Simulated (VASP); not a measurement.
A run of VASP 6.6.1 is set up as follows.

Contents of INCAR:

```
PREC = Accurate
ENCUT = 520
EDIFF = 1E-7
ISMEAR = 0
SIGMA = 0.1
LREAL = False
LASPH = True
NELM = 60
ALGO = Normal
ISIF = 2
LWAVE = False
LCHARG = True
LDIPOL = True
IDIPOL = 3
DIPOL = 0.5 0.5 0.500
GGA = PE
LELF = True
LVHAR = True
LVACPOTAV = True
NBANDS = 24
```

Contents of KPOINTS:

```
Automatic mesh
0
Gamma
  12 12 1
```

POSCAR

```
Al
1.0
    2.8543223330      0.0000000000      0.0000000000
   -1.4271611665      2.4719156509      0.0000000000
    0.0000000000      0.0000000000     33.7663851706
Al
9
Direct
    0.3333333333      0.6666666667      0.2218712538
    0.0000000000      0.0000000000      0.2921058853
    0.6666666667      0.3333333333      0.3613101024
    0.0000000000      0.0000000000      0.4312735838
    0.3333333333      0.6666666667      0.4999999925
    0.0000000000      0.0000000000      0.5687264156
    0.6666666667      0.3333333333      0.6386898991
    0.0000000000      0.0000000000      0.7078940927
    0.3333333333      0.6666666667      0.7781287748
```

Potentials or basis: VASP PAW PBE potentials, release 64 (Al).

The run is started by

```sh
$ cat potpaw_PBE.64/Al/POTCAR > POTCAR
$ mpirun -np 1 vasp_std > vasp.out
```

(1) Estimate the largest force.

(2) Predict the band gap on the k mesh.

## Answers

(1) 0.018 eV/Å.

(2) zero (an odd number of electrons rules out a gap without spin polarisation).

The PBE single point behind this (9 atoms in its input) took 11 min of wall time on one MPI rank of AMD EPYC 7571. The host was shared with other jobs, which can slow a run.
